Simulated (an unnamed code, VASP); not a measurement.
**One calculation of Y, two programs**

Contents of INCAR:

```
SYSTEM = Y
  PREC = Accurate
  ENCUT = 520
  EDIFF = 1E-6
  ISMEAR = 0
  SIGMA = 0.15
  LREAL = .False.
  LASPH = .True.
  NELM = 100
  ALGO = Normal
  ISIF = 2
  LWAVE = .False.
  LCHARG = .False.
  GGA = PS
  NBANDS = 12
```

The input KPOINTS:

```
Automatic mesh
0
Gamma
  16 16 16
  0 0 0
```

POSCAR

```
Y
1.0
    0.0000000000      2.4228750000      2.4228750000
    2.4228750000      0.0000000000      2.4228750000
    2.4228750000      2.4228750000      0.0000000000
Y
1
Direct
    0.0000000000      0.0000000000      0.0000000000
```

Input for the unnamed code:

```yaml
crystal:
  lattice:
    - [0.0, 2.422875, 2.422875]
    - [2.422875, 0.0, 2.422875]
    - [2.422875, 2.422875, 0.0]
  atoms:
    - { symbol: "Y", position: [0.0, 0.0, 0.0] }
basis:
  ecutwfc: 420
kpoints:
  mp_grid: { grid: [16, 16, 16] }
hamiltonian:
  xc: pbesol
scf:
  occupations: { method: gaussian, width: 0.15 }
output:
  forces: true
  stress: true
  eigenvalues: true
  write_density: true
  write_potential: true
  elf: true
  volumetric_format: npy
```

Change from the starting cell: strain -0.025 along x and y, -0.025 along z, atoms carried along.

Alike in both runs: task single point; functional PBEsol; k mesh 16 × 16 × 16; occupations gaussian, width 0.15 eV; no spin polarisation.

|  | VASP | unnamed code |
| --- | --- | --- |
| version | VASP 6.6.1 | unnamed code |
| potentials or method | VASP PAW PBE potentials, release 64 (Y_sv) | scalar-relativistic, plane waves, PAW |
| plane-wave cutoff (eV) | 520 | 420 |
| valence electrons in the cell | 11 | 11 |

The unnamed code gave:

```
gap on the k mesh at the Fermi level (eV) : none
pressure (GPa)                            : 3.8
```

**Question.** Estimate VASP's values.

**Answer.** gap on the k mesh at the Fermi level (eV): none; pressure (GPa): 3.7.

VASP's potentials were made for PBE, not for PBEsol. A gap of «none» marks a metal or a gap that the smearing closes. The functional is the same, so the differences come from potentials, cutoffs and numerics.

Cost of the runs:

|  | unnamed code | VASP |
| --- | --- | --- |
| wall time | 3.1 s | not given |
| run on | 1 thread | 1 core |
| processor | Arm Neoverse V1 | Intel Xeon 8259CL |
| launch command | `dft run input.yaml --threads 1 --pin off --max-ram 2560MiB --backend cpu --events-out ev --progress --plain --runs-dir out` | `mpirun -np 1 vasp_std > vasp.out` |

Each run was timed once on a shared host, so it is rough. A run may also have computed things that aren't shown. The unnamed code was a development build. These times show the scale of the cost.
